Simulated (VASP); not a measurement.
# WSeS in VASP: single point with HSE06

Aim: the single point of WSeS with HSE06.

All numbers are computed with VASP 6.6.1; they aren't measurements. Logs are shortened: lines on timing, memory, paths and dates and some standing lists are left out, and cuts for length are marked.

## 1. The cell of the first run

The cell holds a slab with vacuum, 3 atoms: a = 3.247 Å, b = 3.247 Å, c = 31.035 Å, α = 90.00°, β = 90.00°, γ = 120.00°.

## 2. Single point, HSE06

Contents of POSCAR:

```
WSeS
1.0
    3.2467166458      0.0000000000      0.0000000000
   -1.6233583229      2.8117390941      0.0000000000
    0.0000000000      0.0000000000     31.0351730800
W S Se
1 1 1
Direct
    0.3333333333      0.6666666667      0.2918038827
    0.6666666667      0.3333333333      0.3409670555
    0.6666666667      0.3333333333      0.2372097102
```

Contents of INCAR.step1:

```
PREC = Accurate ; ENCUT = 520
EDIFF = 1E-5 ; ISMEAR = 0
SIGMA = 0.01 ; LREAL = F
LASPH = T ; NELM = 100
ALGO = Normal ; ISIF = 2
LWAVE = T ; LCHARG = F
LDIPOL = T ; IDIPOL = 3
DIPOL = 0.5 0.5 0.290 ; NBANDS = 20
GGA = PE
```

Contents of INCAR.step2:

```
PREC = Accurate ; ENCUT = 520
EDIFF = 1E-6 ; ISMEAR = 0
SIGMA = 0.01 ; LREAL = F
LASPH = T ; NELM = 100
ALGO = Normal ; ISIF = 2
LWAVE = F ; LCHARG = F
LDIPOL = T ; IDIPOL = 3
DIPOL = 0.5 0.5 0.290 ; GGA = PE
LHFCALC = T ; HFSCREEN = 0.2079
PRECFOCK = Normal ; NBANDS = 20
ISTART = 1
```

Contents of KPOINTS:

```
regular mesh
0
Gamma
  6 6 1
```

Potentials or basis: VASP PAW PBE potentials, release 64 (W_sv, S, Se).

Command:

```
$ cat potpaw_PBE.64/W_sv/POTCAR potpaw_PBE.64/S/POTCAR potpaw_PBE.64/Se/POTCAR > POTCAR
$ cp INCAR.step1 INCAR
$ mpirun -np 1 vasp_std > vasp.out
$ cp INCAR.step2 INCAR
$ mpirun -np 1 vasp_std > vasp.out
```

OUTCAR:

```text
PREC = Accurate
   ENCUT = 520
   EDIFF = 1E-6
   ISMEAR = 0
   LREAL = F
   LASPH = T
   NELM = 100
   ISIF = 2
   GGA = PE
   LHFCALC = T
   HFSCREEN = 0.2079
   PRECFOCK = Normal
   ISTART = 1

 ion  position               nearest neighbor table
   1  0.333  0.667  0.292-   2 2.42   2 2.42   2 2.42   3 2.53   3 2.53   3 2.53
   2  0.667  0.333  0.341-   1 2.42   1 2.42   1 2.42
   3  0.667  0.333  0.237-   1 2.53   1 2.53   1 2.53

  LATTYP: Found a hexagonal cell.
 ALAT       =     3.2467166458
 C/A-ratio  =     9.5589410675

  Lattice vectors:

 A1 = (   3.2467166458,   0.0000000000,   0.0000000000)
 A2 = (  -1.6233583229,   2.8117390941,   0.0000000000)
 A3 = (   0.0000000000,   0.0000000000,  31.0351730800)

Analysis of symmetry for initial positions (statically):
=====================================================================
 Subroutine PRICEL returns:
 Original cell was already a primitive cell.

 Routine SETGRP: Setting up the symmetry group for a
 hexagonal supercell.

 Subroutine GETGRP returns: Found  6 space group operations
 (whereof  6 operations were pure point group operations)
 out of a pool of 24 trial point group operations.

The static configuration has the point symmetry C_3v.

Analysis of symmetry for dynamics (positions and initial velocities):
=====================================================================
 Subroutine PRICEL returns:
 Original cell was already a primitive cell.

 Routine SETGRP: Setting up the symmetry group for a
 hexagonal supercell.

 Subroutine GETGRP returns: Found  6 space group operations
 (whereof  6 operations were pure point group operations)
 out of a pool of 24 trial point group operations.

The dynamic configuration has the point symmetry C_3v.

 Subroutine INISYM returns: Found  6 space group operations
 (whereof  6 operations are pure point group operations),
 and found     1 'primitive' translations

----------------------------------------------------------------------------------------

                                     Primitive cell

  volume of cell :     283.3176

  direct lattice vectors                    reciprocal lattice vectors
     3.246716646  0.000000000  0.000000000     0.308003472  0.177825888  0.000000000
[... 79 lines left out ...]
   TEBEG  =    0.0;   TEEND  =   0.0 temperature during run
   PSTRESS=    0.0 pullay stress
   NELECT =      26.0000    total number of electrons
   NUPDOWN=      -1.0000    fix difference up-down
   EMIN   =  10.00;   EMAX   =-10.00  energy-range for DOS
   EFERMI =   0.00;   METHOD = LEGACY
   ISMEAR =     0;   SIGMA  =   0.01  broadening in eV -4-tet -1-fermi 0-gaus
   EFERMI_NEDOS =   21; number of points for ismear=-14 and -15
   IALGO  =     38    algorithm
   IMIX   =      1    mixing-type and parameters
     AMIX     =   0.40;   BMIX     =  1.00
     AMIX_MAG =   1.60;   BMIX_MAG =  1.00
  volume/ion in A,a.u.               =      94.44       637.31
  Fermi-wavevector in a.u.,A,eV,Ry     =   0.738428  1.395426  7.418927  0.545276
  Thomas-Fermi vector in A             =   1.832348
   LORBIT       =      0    0 simple, 1 ext, 2 COOP (PROOUT), +10 PAW based schemes
   GGA     = PE    functional components
   LHFCALC =     T    Hartree Fock is set to
   PRECFOCK=normal    Normal, Fast or Accurate (Low or Medium for compatibility)
   ENCUT4O =  -1.0   cutoff for four orbital integrals eV
   NKREDX  =     1    reduce k-point grid by
   NKREDY  =     1    reduce k-point grid by
   NKREDZ  =     1    reduce k-point grid by
   AEXX    =    0.2500 exact exchange contribution
   HFSCREEN=    0.2079 screening length (either q_TF or 0.3 A-1)
   HFSCREENC=   0.2079 screening length for correlation (either q_TF or 0.3 A-1)
   ENCUTFOCK=  -1.0 apply spherical cutoff to Coloumb kernel
   IVDW    =     0    specifies the selected vdW correction
   LEPSILON=     F    determine dielectric tensor
   LRPA    =     F    only Hartree local field effects (RPA)
 non-spin polarized calculation
 Gauss-broadening in eV      SIGMA  =   0.01
  energy-cutoff  :      520.00
  volume of cell :      283.32
 maximum number of plane-waves:      7716
  NGX = 20; NGY = 20; NGZ =192

 number of electron      26.0000007 magnetization

 dipolmoment           0.000000      0.000000      0.034778 electrons x Angstroem

 Free energy of the ion-electron system (eV)
  ---------------------------------------------------
  ext. energy  EPLUGINS =         0.00000000
  ---------------------------------------------------
  free energy    TOTEN  =       -26.91088123 eV

  energy without entropy =      -26.91088123  energy(sigma->0) =      -26.91088123

 E-fermi :  -3.2311     XC(G=0):  -2.0822

 val. band max:       -3.4492129566   @ k =   0.3333   0.3333   0.0000
 cond. band min:      -1.3018570124   @ k =   0.3333   0.3333   0.0000
 fundamental gap:      2.1473559441
 Fermi energy:        -3.2311010816

 k-point     1 :       0.0000    0.0000    0.0000
  band No.  band energies     occupation
      1     -81.4922      2.00000
      2     -44.2707      2.00000
      3     -44.1032      2.00000
      4     -44.1032      2.00000
      5     -19.8267      2.00000
      6     -18.1629      2.00000
[... 150 lines left out ...]
     19       4.1348      0.00000
     20       6.4828      0.00000

------------------------ aborting loop because EDIFF is reached ----------------------------------------

 vacuum level on the upper side and lower side of the slab       (xc-potential included)         0.340        -0.338

  FORCE on cell =-STRESS in cart. coord.  units (eV):
  Direction    XX          YY          ZZ          XY          YZ          ZX
  --------------------------------------------------------------------------------------
  -------------------------------------------------------------------------------------
  Total       -1.1228409     -1.1228409     -0.7654192      0.0000000      0.0000000     -0.0000000
  in kB       -6.3497295     -6.3497295     -4.3284896      0.0000000      0.0000000     -0.0000000
  external PRESSURE =      -5.6759829 kB  Pullay stress =       0.0000000 kB

 VOLUME and BASIS-vectors are now :
 -----------------------------------------------------------------------------
  energy-cutoff  :      520.00
  volume of cell :      283.32
      direct lattice vectors                 reciprocal lattice vectors
     3.246716646  0.000000000  0.000000000     0.308003472  0.177825888  0.000000000
    -1.623358323  2.811739094  0.000000000     0.000000000  0.355651775  0.000000000
     0.000000000  0.000000000 31.035173080     0.000000000  0.000000000  0.032221505

 POSITION                                       TOTAL-FORCE (eV/Angst)
 -----------------------------------------------------------------------------------
     -0.00000      1.87449      9.05618        -0.000000      0.000000      0.007748
      1.62336      0.93725     10.58197         0.000000     -0.000000     -0.234005
      1.62336      0.93725      7.36184        -0.000000      0.000000      0.226257
 -----------------------------------------------------------------------------------
    total drift:                               -0.000004      0.000002     -0.000103

  FREE ENERGIE OF THE ION-ELECTRON SYSTEM (eV)
  ---------------------------------------------------
  free  energy   TOTEN  =       -26.9108812301 eV

  energy  without entropy=      -26.9108812301  energy(sigma->0) =      -26.91088123

 vacuum level on the upper side and lower side of the slab         2.713         2.024
```

It took 90 min on 1 thread of AMD EPYC, shared host; peak memory 0.54 GiB.

Results:

```
Free energy            : -26.9109 eV
Largest force          : 0.234 eV/Å
Band gap on the k mesh : 2.15 eV
```

Forces in eV/Å, atoms in the order of the input:
```
W    0.000  0.000  0.008
S    0.000  0.000 -0.234
Se   0.000  0.000  0.226
```

Levels at points of the mesh, in eV from the valence-band top:
| k point | band 9 | band 10 | band 11 | band 12 | band 13 | band 14 | band 15 | band 16 | band 17 | band 18 |
| --- | --- | --- | --- | --- | --- | --- | --- | --- | --- | --- |
| (0.00, 0.00, 0.00) | -3.17 | -2.52 | -1.52 | -1.52 | -0.06 | 3.62 | 3.62 | 3.87 | 3.87 | 5.06 |
| (0.50, 0.00, 0.00) | -4.87 | -3.70 | -2.46 | -1.29 | -1.11 | 3.27 | 3.67 | 4.66 | 5.50 | 5.69 |

Caveat: the PAW data sets were made with another functional, which shifts forces and pressure a little; spin-orbit coupling is left out, which moves the levels of the heavy elements.
